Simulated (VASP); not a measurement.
Co: single point with PBE

The system is Co.

```xyz
2
Lattice="2.4904 0.0000 0.0000 -1.2452 2.1568 0.0000 0.0000 0.0000 4.0425" Properties=species:S:1:pos:R:3 pbc="T T T"
Co    0.0000    1.4379    1.0106
Co    1.2452    0.7189    3.0319
```

```
Program                : VASP 6.6.1
Task                   : single point
Functional             : PBE
Potentials or basis    : VASP PAW PBE potentials, release 64 (Co)
Cutoff                 : 600 eV
k mesh                 : 12 × 12 × 7
Occupations            : fermi-dirac, width 0.0612 eV
Spin                   : collinear spin, ferromagnetic start
Starting moments       : [1.8, 1.8] μB
Dipole correction      : no
Further INCAR settings : ALGO = Normal; EDIFF = 1e-06; NBANDS = 20
```

```
Pressure                                              : -0.5 GPa
Net moment                                            : 3.23 μB per cell
Site moments                                          : Co +1.64 μB
Valence electrons inside the program's atomic spheres : Co 8.27
```

Stress tensor (GPa, compression positive):
```
 0.10  0.00  0.00
 0.00  0.10  0.00
 0.00  0.00 -1.84
```

Levels at points of the mesh, in eV from the Fermi level:
Spin up:
```
           k point  band 9  band 10  band 11  band 12  band 13  band 14
(0.00, 0.00, 0.00)   -1.92    -0.84    -0.84    -0.11     6.29    22.02
(0.50, 0.00, 0.00)   -0.62    -0.55     1.31     3.33     9.66    10.31
```
Spin down:
```
           k point  band 5  band 6  band 7  band 8  band 9  band 10
(0.00, 0.00, 0.00)   -0.94   -0.58   -0.58   -0.18   -0.15    -0.15
(0.50, 0.00, 0.00)   -1.09   -1.03   -0.62    1.20    1.31     1.36
```

It took 42 s on 1 thread of Intel(R) Xeon(R) Processor (Emerald Rapids), on a shared host, peak memory 0.18 GiB.
